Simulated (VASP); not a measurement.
# MnO (Fm-3m) in VASP: single point with PBEsol+U

Aim: the single point of MnO with PBEsol+U.

Everything below comes from runs of VASP 6.6.1. Logs are shortened: lines on timing, memory, paths and dates and some standing lists are left out, and cuts for length are marked.

**1. The cell of the first run**

Symmetry: Fm-3m, No. 225, cubic system. Conventional cell: a = 4.444 Å, b = 4.444 Å, c = 4.444 Å, α = 90.00°, β = 90.00°, γ = 90.00°. Within 2.9 Å of Mn (site symmetry m-3m) lie 6 O at 2.22 Å. Within 2.9 Å of O (site symmetry m-3m) lie 6 Mn at 2.22 Å.

**2. Single point, PBEsol+U**

File INCAR:

```
PREC = Accurate
ENCUT = 600
EDIFF = 1E-6
ISMEAR = 0
SIGMA = 0.05
LREAL = F
LASPH = T
NELM = 200
ALGO = Normal
ISIF = 2
LWAVE = F
LCHARG = T
LMAXMIX = 4
LDAU = T
LDAUTYPE = 2
LDAUL = 2 -1
LDAUU = 8 0
LDAUJ = 0 0
LDAUPRINT = 1
GGA = PS
LELF = T
LVHAR = T
NBANDS = 27
GGA_COMPAT = F
```

File KPOINTS:

```
regular mesh
0
Gamma
  7 7 7
```

File POSCAR:

```
MnO
1.0
    0.0000000000      2.2220003300      2.2220003300
    4.4440006600      2.2220003300      2.2220003300
    4.4440006600      4.4440006600      0.0000000000
Mn O
2 2
Direct
    0.0000000000      0.0000000000      0.0000000000
    0.0000000000      0.0000000000      0.5000000000
    0.5000000000      0.5000000000      0.0000000000
    0.5000000000      0.5000000000      0.5000000000
```

Potentials or basis: VASP PAW PBE potentials, release 64 (Mn_pv, O).

The run is started by

```sh
$ cat potpaw_PBE.64/Mn_pv/POTCAR potpaw_PBE.64/O/POTCAR > POTCAR
$ mpirun -np 1 vasp_std > vasp.out
```

OUTCAR:

```text
PREC = Accurate
   ENCUT = 600
   EDIFF = 1E-6
   ISMEAR = 0
   LREAL = F
   LASPH = T
   NELM = 200
   ISIF = 2
   GGA = PS

 ion  position               nearest neighbor table
   1  0.000  0.000  0.000-   4 2.22   3 2.22   4 2.22   3 2.22   4 2.22   4 2.22   2 3.14   2 3.14
                             2 3.14   2 3.14   2 3.14   2 3.14   2 3.14   2 3.14
   2  0.000  0.000  0.500-   3 2.22   3 2.22   4 2.22   4 2.22   3 2.22   3 2.22   1 3.14   1 3.14
                             1 3.14   1 3.14   1 3.14   1 3.14   1 3.14   1 3.14
   3  0.500  0.500  0.000-   2 2.22   1 2.22   2 2.22   1 2.22   2 2.22   2 2.22
   4  0.500  0.500  0.500-   1 2.22   1 2.22   2 2.22   2 2.22   1 2.22   1 2.22

  LATTYP: Found a simple tetragonal cell.
 ALAT       =     3.1423830023
 C/A-ratio  =     1.4142135624

  Lattice vectors:

 A1 = (   0.0000000000,  -2.2220003300,   2.2220003300)
 A2 = (   0.0000000000,  -2.2220003300,  -2.2220003300)
 A3 = (   4.4440006600,   0.0000000000,   0.0000000000)

Analysis of symmetry for initial positions (statically):
=====================================================================
 Subroutine PRICEL returns following result:

  LATTYP: Found a face centered cubic cell.
 ALAT       =     4.4440006600

  Lattice vectors:

 A1 = (  -2.2220003300,   2.2220003300,   0.0000000000)
 A2 = (  -2.2220003300,   0.0000000000,   2.2220003300)
 A3 = (   0.0000000000,   2.2220003300,   2.2220003300)

   2 primitive cells build up your supercell.

 Routine SETGRP: Setting up the symmetry group for a
 simple tetragonal supercell.

 Subroutine GETGRP returns: Found 16 space group operations
 (whereof 16 operations were pure point group operations)
 out of a pool of 16 trial point group operations.

The static configuration has the point symmetry D_4h.

Analysis of symmetry for dynamics (positions and initial velocities):
=====================================================================
 Subroutine PRICEL returns following result:

  LATTYP: Found a face centered cubic cell.
 ALAT       =     4.4440006600

  Lattice vectors:

 A1 = (  -2.2220003300,   2.2220003300,   0.0000000000)
 A2 = (  -2.2220003300,   0.0000000000,   2.2220003300)
 A3 = (   0.0000000000,   2.2220003300,   2.2220003300)

   2 primitive cells build up your supercell.

 Routine SETGRP: Setting up the symmetry group for a
 simple tetragonal supercell.

 Subroutine GETGRP returns: Found 16 space group operations
 (whereof 16 operations were pure point group operations)
 out of a pool of 16 trial point group operations.

The dynamic configuration has the point symmetry D_4h.

 Subroutine INISYM returns: Found 16 space group operations
 (whereof 16 operations are pure point group operations),
 and found     2 'primitive' translations

----------------------------------------------------------------------------------------

                                     Primitive cell

  volume of cell :      21.9413

  direct lattice vectors                    reciprocal lattice vectors
    -2.222000330  2.222000330  0.000000000    -0.225022469  0.225022469 -0.225022469
[... 114 lines left out ...]
   J (eV)           for each species LDAUJ =   0.0  0.0
   GGA     = PS    functional components
   LHFCALC =     F    Hartree Fock is set to
   AEXX    =    0.0000 exact exchange contribution
   IVDW    =     0    specifies the selected vdW correction
   LEPSILON=     F    determine dielectric tensor
   LRPA    =     F    only Hartree local field effects (RPA)
 non-spin polarized calculation
 Gauss-broadening in eV      SIGMA  =   0.05
  energy-cutoff  :      600.00
  volume of cell :       43.88
 maximum number of plane-waves:      1484
 NGX is ok and might be reduce to    28
   NGX = 13   NGY = 21   NGZ = 25

atom =   1  type =  1  l = 2

 onsite density matrix

spin component  1

  0.7970 -0.0000  0.0000  0.0000  0.0000
 -0.0000  0.7971  0.0000  0.0000 -0.0000
  0.0000  0.0000  0.0735 -0.0000 -0.0000
  0.0000  0.0000 -0.0000  0.7970 -0.0000
  0.0000 -0.0000 -0.0000 -0.0000  0.0735

spin component  2

  0.7970 -0.0000  0.0000  0.0000  0.0000
 -0.0000  0.7971  0.0000  0.0000 -0.0000
  0.0000  0.0000  0.0735 -0.0000 -0.0000
  0.0000  0.0000 -0.0000  0.7970 -0.0000
  0.0000 -0.0000 -0.0000 -0.0000  0.0735

 occupancies and eigenvectors

  o =  0.0735  v =  0.0000  0.0000  0.8660  0.0000  0.5000  0.0000  0.0000  0.0000  0.0000  0.0000      0.0000  0.0000  0.0000  0.0000  0.0000  0.0000  0.0000  0.0000  0.0000  0.0000
  o =  0.0735  v =  0.0000  0.0000  0.0000  0.0000  0.0000  0.0000  0.0000  0.8660  0.0000  0.5000      0.0000  0.0000  0.0000  0.0000  0.0000  0.0000  0.0000  0.0000  0.0000  0.0000
  o =  0.0735  v =  0.0000 -0.0000 -0.5000  0.0000  0.8660  0.0000  0.0000  0.0000  0.0000  0.0000      0.0000  0.0000  0.0000  0.0000  0.0000  0.0000  0.0000  0.0000  0.0000  0.0000
  o =  0.0735  v =  0.0000  0.0000  0.0000  0.0000  0.0000  0.0000 -0.0000 -0.5000  0.0000  0.8660      0.0000  0.0000  0.0000  0.0000  0.0000  0.0000  0.0000  0.0000  0.0000  0.0000
  o =  0.7970  v =  0.0000  0.0000  0.0000  0.0000  0.0000  1.0000  0.0000  0.0000  0.0000  0.0000      0.0000  0.0000  0.0000  0.0000  0.0000  0.0000  0.0000  0.0000  0.0000  0.0000
  o =  0.7970  v =  1.0000  0.0000  0.0000  0.0000  0.0000  0.0000  0.0000  0.0000  0.0000  0.0000      0.0000  0.0000  0.0000  0.0000  0.0000  0.0000  0.0000  0.0000  0.0000  0.0000
  o =  0.7970  v =  0.0000  0.0000  0.0000  0.0000  0.0000  0.0000 -0.0000 -0.0000 -1.0000 -0.0000      0.0000  0.0000  0.0000  0.0000  0.0000  0.0000  0.0000  0.0000  0.0000  0.0000
  o =  0.7970  v =  0.0000 -0.0000 -0.0000 -1.0000 -0.0000  0.0000  0.0000  0.0000  0.0000  0.0000      0.0000  0.0000  0.0000  0.0000  0.0000  0.0000  0.0000  0.0000  0.0000  0.0000
  o =  0.7971  v =  0.0000 -1.0000  0.0000  0.0000 -0.0000  0.0000  0.0000  0.0000  0.0000  0.0000      0.0000  0.0000  0.0000  0.0000  0.0000  0.0000  0.0000  0.0000  0.0000  0.0000
  o =  0.7971  v =  0.0000  0.0000  0.0000  0.0000  0.0000  0.0000 -1.0000  0.0000  0.0000 -0.0000      0.0000  0.0000  0.0000  0.0000  0.0000  0.0000  0.0000  0.0000  0.0000  0.0000

atom =   2  type =  1  l = 2

 onsite density matrix

spin component  1

  0.7970 -0.0000 -0.0000 -0.0000 -0.0000
 -0.0000  0.7971  0.0000  0.0000  0.0000
 -0.0000  0.0000  0.0735 -0.0000 -0.0000
 -0.0000  0.0000 -0.0000  0.7970 -0.0000
 -0.0000  0.0000 -0.0000 -0.0000  0.0735

spin component  2

  0.7970 -0.0000 -0.0000 -0.0000 -0.0000
 -0.0000  0.7971  0.0000  0.0000  0.0000
 -0.0000  0.0000  0.0735 -0.0000 -0.0000
 -0.0000  0.0000 -0.0000  0.7970 -0.0000
 -0.0000  0.0000 -0.0000 -0.0000  0.0735

 occupancies and eigenvectors

  o =  0.0735  v =  0.0000  0.0000 -0.8660  0.0000 -0.5000  0.0000  0.0000  0.0000  0.0000  0.0000      0.0000  0.0000  0.0000  0.0000  0.0000  0.0000  0.0000  0.0000  0.0000  0.0000
  o =  0.0735  v =  0.0000  0.0000  0.0000  0.0000  0.0000  0.0000  0.0000 -0.8660  0.0000 -0.5000      0.0000  0.0000  0.0000  0.0000  0.0000  0.0000  0.0000  0.0000  0.0000  0.0000
  o =  0.0735  v =  0.0000 -0.0000 -0.5000 -0.0000  0.8660  0.0000  0.0000  0.0000  0.0000  0.0000      0.0000  0.0000  0.0000  0.0000  0.0000  0.0000  0.0000  0.0000  0.0000  0.0000
  o =  0.0735  v =  0.0000  0.0000  0.0000  0.0000  0.0000  0.0000 -0.0000 -0.5000 -0.0000  0.8660      0.0000  0.0000  0.0000  0.0000  0.0000  0.0000  0.0000  0.0000  0.0000  0.0000
  o =  0.7970  v =  0.0000  0.0000  0.0000  0.0000  0.0000  1.0000  0.0000  0.0000  0.0000  0.0000      0.0000  0.0000  0.0000  0.0000  0.0000  0.0000  0.0000  0.0000  0.0000  0.0000
  o =  0.7970  v =  1.0000  0.0000  0.0000  0.0000  0.0000  0.0000  0.0000  0.0000  0.0000  0.0000      0.0000  0.0000  0.0000  0.0000  0.0000  0.0000  0.0000  0.0000  0.0000  0.0000
  o =  0.7970  v =  0.0000  0.0000  0.0000  0.0000  0.0000  0.0000 -0.0000  0.0000 -1.0000  0.0000      0.0000  0.0000  0.0000  0.0000  0.0000  0.0000  0.0000  0.0000  0.0000  0.0000
  o =  0.7970  v =  0.0000 -0.0000  0.0000 -1.0000  0.0000  0.0000  0.0000  0.0000  0.0000  0.0000      0.0000  0.0000  0.0000  0.0000  0.0000  0.0000  0.0000  0.0000  0.0000  0.0000
  o =  0.7971  v =  0.0000  1.0000 -0.0000 -0.0000 -0.0000  0.0000  0.0000  0.0000  0.0000  0.0000      0.0000  0.0000  0.0000  0.0000  0.0000  0.0000  0.0000  0.0000  0.0000  0.0000
  o =  0.7971  v =  0.0000  0.0000  0.0000  0.0000  0.0000  0.0000  1.0000 -0.0000 -0.0000 -0.0000      0.0000  0.0000  0.0000  0.0000  0.0000  0.0000  0.0000  0.0000  0.0000  0.0000

 number of electron      38.0000002 magnetization

 Free energy of the ion-electron system (eV)
  ---------------------------------------------------
  ext. energy  EPLUGINS =         0.00000000
  ---------------------------------------------------
  free energy    TOTEN  =       -18.18732798 eV

  energy without entropy =      -18.15693337  energy(sigma->0) =      -18.17213067

 E-fermi :   4.9984     XC(G=0): -12.1931

 val. band max:        4.9983866021   @ k =   0.2857   0.2857   0.0000
 cond. band min:       5.0041932596   @ k =   0.0000   0.2857   0.2857
 fundamental gap:      0.0058066576
 Fermi energy:         4.9983921027

 k-point     1 :       0.0000    0.0000    0.0000
  band No.  band energies     occupation
      1     -41.0319      2.00000
      2     -40.9941      2.00000
      3     -40.9940      2.00000
      4     -40.9682      2.00000
      5     -40.9682      2.00000
      6     -40.9680      2.00000
[... 709 lines left out ...]
     26      13.1709      0.00000
     27      16.4273      0.00000

 [... further k-points ...]

------------------------ aborting loop because EDIFF is reached ----------------------------------------

  FORCE on cell =-STRESS in cart. coord.  units (eV):
  Direction    XX          YY          ZZ          XY          YZ          ZX
  --------------------------------------------------------------------------------------
  -------------------------------------------------------------------------------------
  Total       -7.3352016     -7.3323552     -7.3323552     -0.0000000      0.0000000      0.0000000
  in kB     -267.8121576   -267.7082346   -267.7082346     -0.0000000      0.0000000      0.0000000
  external PRESSURE =    -267.7428756 kB  Pullay stress =       0.0000000 kB

 VOLUME and BASIS-vectors are now :
 -----------------------------------------------------------------------------
  energy-cutoff  :      600.00
  volume of cell :       43.88
      direct lattice vectors                 reciprocal lattice vectors
     0.000000000  2.222000330  2.222000330    -0.225022469  0.225022469  0.225022469
     4.444000660  2.222000330  2.222000330     0.225022469 -0.225022469  0.225022469
     4.444000660  4.444000660  0.000000000     0.000000000  0.225022469 -0.225022469

 POSITION                                       TOTAL-FORCE (eV/Angst)
 -----------------------------------------------------------------------------------
      0.00000      0.00000      0.00000         0.000000     -0.000000      0.000000
      2.22200      2.22200      0.00000         0.000000     -0.000000      0.000000
      2.22200      2.22200      2.22200        -0.000000      0.000000     -0.000000
      4.44400      4.44400      2.22200        -0.000000      0.000000     -0.000000
 -----------------------------------------------------------------------------------
    total drift:                                0.000000      0.000000      0.000000

  FREE ENERGIE OF THE ION-ELECTRON SYSTEM (eV)
  ---------------------------------------------------
  free  energy   TOTEN  =       -18.1873279801 eV

  energy  without entropy=      -18.1569333668  energy(sigma->0) =      -18.17213067
```

It took 4.3 min on 1 thread of Intel Xeon 8259CL, shared host; peak memory 0.26 GiB.

What came out:

```
Free energy            : -18.1873 eV
Pressure               : -26.8 GPa
Band gap on the k mesh : zero (bands 19 and 20 overlap by 0.18 eV)
```

Eigenvalues of the final occupation matrices:
| site | spin | trace | eigenvalues |
| --- | --- | --- | --- |
| site 1 d | 1 | 2.54 | 0.07 0.07 0.80 0.80 0.80 |
| site 1 d | 2 | 2.54 | 0.07 0.07 0.80 0.80 0.80 |
| site 2 d | 1 | 2.54 | 0.07 0.07 0.80 0.80 0.80 |
| site 2 d | 2 | 2.54 | 0.07 0.07 0.80 0.80 0.80 |

Caveat: the cell stands under tension; the PAW data sets were made with another functional, which shifts forces and pressure a little; the run has no spin polarisation; U without spin polarisation on a metal has little footing.
